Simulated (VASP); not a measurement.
Here is a VASP 6.6.1 calculation.

Contents of INCAR:

```
  PREC = Accurate
  ENCUT = 500
  EDIFF = 1E-7
  ISMEAR = 0
  SIGMA = 0.1
  LREAL = False
  LASPH = True
  NELM = 120
  ALGO = Normal
  ISIF = 3
  LWAVE = False
  LCHARG = False
  GGA = PE
  IBRION = 2
  NSW = 80
  EDIFFG = -0.001
  GGA_COMPAT = False
  NELMIN = 4
```

Contents of KPOINTS:

```
Automatic mesh
0
Gamma
  8 8 6
```

POSCAR

```
Ge2Pt3
1.0
    3.6266550317      0.0000000000      0.0000000000
    0.0000000000      3.6266550317      0.0000000000
    0.0000000000      0.0000000000      6.4682172335
Ge Pt
2 3
Direct
    0.5000000000      0.0000000000      0.2539553855
    0.0000000000      0.5000000000      0.7460446145
    0.0000000000      0.0000000000      0.0000000000
    0.5000000000      0.0000000000      0.6371344817
    0.0000000000      0.5000000000      0.3628655183
```

Potentials or basis: VASP PAW PBE potentials, release 64 (Ge_d, Pt).

Run with:

```bash
$ cat potpaw_PBE.64/Ge_d/POTCAR potpaw_PBE.64/Pt/POTCAR > POTCAR
$ mpirun -np 1 vasp_std > vasp.out
```

(1) What does it give for the relaxed cell?

(2) Predict the space group after relaxing (to 0.1 Å).

(3) Predict the relaxed volume.

(4) Predict the band gap on the k mesh.

## Answers

(1) a = 3.626 Å, b = 3.626 Å, c = 6.470 Å, α = 90.00°, β = 90.00°, γ = 90.00°.

(2) P-4m2 (No. 115).

(3) 17.01 Å³/atom.

(4) zero (bands 29 and 30 overlap by 2.14 eV).

Caveat: spin-orbit coupling is left out, which moves the levels of the heavy elements.

Run time: the PBE cell relaxation behind this (5 atoms in its input) took 23 min (wall time) on one MPI rank of AMD EPYC 9755. The host was shared with other jobs.
